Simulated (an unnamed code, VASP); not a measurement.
**One calculation of Au3Cl2, two programs**

Contents of INCAR:

```
PREC = Accurate
ENCUT = 600
EDIFF = 1E-6
ISMEAR = 0
SIGMA = 0.1
LREAL = False
LASPH = True
NELM = 60
ALGO = Normal
ISIF = 3
LWAVE = False
LCHARG = False
GGA = PE
IBRION = 2
NSW = 90
EDIFFG = -0.04
```

KPOINTS

```
regular mesh
0
Gamma
  6 6 4
```

POSCAR

```
Au3Cl2
1.0
    4.2668175177      0.0000000000      0.0000000000
   -2.1334087589      3.6951723636      0.0000000000
    0.0000000000      0.0000000000      6.6384749704
Au Cl
3 2
Direct
    0.0000000000      0.0000000000      0.0000000000
    0.3333333333      0.6666666667      0.6450000000
    0.6666666667      0.3333333333      0.3550000000
    0.3333333333      0.6666666667      0.2450000000
    0.6666666667      0.3333333333      0.7550000000
```

Input for the unnamed code:

```yaml
crystal:
  lattice:
    - [4.2668175177, 0.0, 0.0]
    - [-2.1334087589, 3.6951723636, 0.0]
    - [0.0, 0.0, 6.6384749704]
  atoms:
    - { symbol: Au, position: [0.0, 0.0, 0.0] }
    - { symbol: Au, position: [0.3333333333, 0.6666666667, 0.645] }
    - { symbol: Au, position: [0.6666666667, 0.3333333333, 0.355] }
    - { symbol: Cl, position: [0.3333333333, 0.6666666667, 0.245] }
    - { symbol: Cl, position: [0.6666666667, 0.3333333333, 0.755] }
basis:
  ecutwfc: 420
kpoints:
  mp_grid: { grid: [6, 6, 4] }
hamiltonian:
  xc: pbe
scf:
  occupations: { method: gaussian, width: 0.1 }
  lower_state_search: "off"
output:
  forces: true
  stress: true
  eigenvalues: true
relax:
  adjacent_minimum: "off"
  f_tol: 0.04
  max_steps: 70
  cell: { stress_tol: 0.4 }
```

Alike in both runs: task relaxation of cell and atoms; functional PBE; k mesh 6 × 6 × 4; occupations gaussian, width 0.1 eV; no spin polarisation.

|  | VASP | unnamed code |
| --- | --- | --- |
| version | VASP 6.6.1 | unnamed code |
| potentials or method | VASP PAW PBE potentials, release 64 (Au, Cl) | scalar-relativistic, plane waves, PAW |
| plane-wave cutoff (eV) | 600 | 420 |
| valence electrons in the cell | 47 | 71 |

```csv
,VASP,unnamed code,unnamed code less VASP
"gap on the k mesh at the Fermi level, each at its own relaxed structure (eV)",none,none,-
relaxed volume (Å³/atom),20.56,23.45,+2.881
relaxed length of the cell vector where the two differ most in proportion (Å),3.485,3.810,+0.3254
```

A gap of «none» marks a metal or a gap that the smearing closes. One of these differences is far larger than is usual between the two programs; its cause wasn't traced. VASP's potentials hold 47 valence electrons a cell and the unnamed code's 71, so a difference there can come from the potentials and not from the codes.

Spin-orbit coupling is off throughout.

How long it took:

|  | unnamed code | VASP |
| --- | --- | --- |
| wall time | 129 s | not given |
| run on | 1 thread | 1 core |
| processor | Arm Neoverse V2 | virtual AMD Turin |
| launch command | `dft run input.yaml --threads 1 --pin off --max-ram 2560MiB --backend cpu --events-out ev --progress --plain --runs-dir out` | `mpirun -np 1 vasp_std > vasp.out` |

Each run was timed once on a host shared with other jobs, which can slow it. The unnamed code's time covers its whole relaxation, of 22 steps. The unnamed code was a development build.
